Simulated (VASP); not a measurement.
Input of a VASP 6.6.1 run:

INCAR

```
SYSTEM = Si2Ni
  PREC = Accurate
  ENCUT = 600
  EDIFF = 1E-6
  ISMEAR = 0
  SIGMA = 0.1
  LREAL = .FALSE.
  LASPH = .TRUE.
  NELM = 120
  ALGO = Normal
  ISIF = 2
  LWAVE = .FALSE.
  LCHARG = .FALSE.
  GGA = CA
  NBANDS = 16
  GGA_COMPAT = .FALSE.
```

The input KPOINTS:

```
Automatic mesh
0
G
  14 14 14
  0 0 0
```

POSCAR

```
Si2Ni
1.0
    0.0000000000      2.6756174112      2.6756174112
    2.6756174112      0.0000000000      2.6756174112
    2.6756174112      2.6756174112      0.0000000000
Ni Si
1 2
Direct
    0.0000000000      0.0000000000      0.0000000000
    0.2500000000      0.2500000000      0.2500000000
    0.7500000000      0.7500000000      0.7500000000
```

Potentials or basis: VASP PAW LDA potentials, release 64 (Ni, Si).

Command:

```bash
$ cat potpaw_LDA.64/Ni/POTCAR potpaw_LDA.64/Si/POTCAR > POTCAR
$ mpirun -np 1 vasp_std > vasp.out
```

(1) What does it give for the pressure?

(2) What does it give for the band gap on the k mesh?

## Answers

(1) 0.1 GPa.

(2) zero (bands 9 and 10 overlap by 2.16 eV).

The LDA single point behind this (3 atoms in its input) took 63 s of wall time on one MPI rank of Intel Xeon (Emerald Rapids). The host was shared with other jobs.
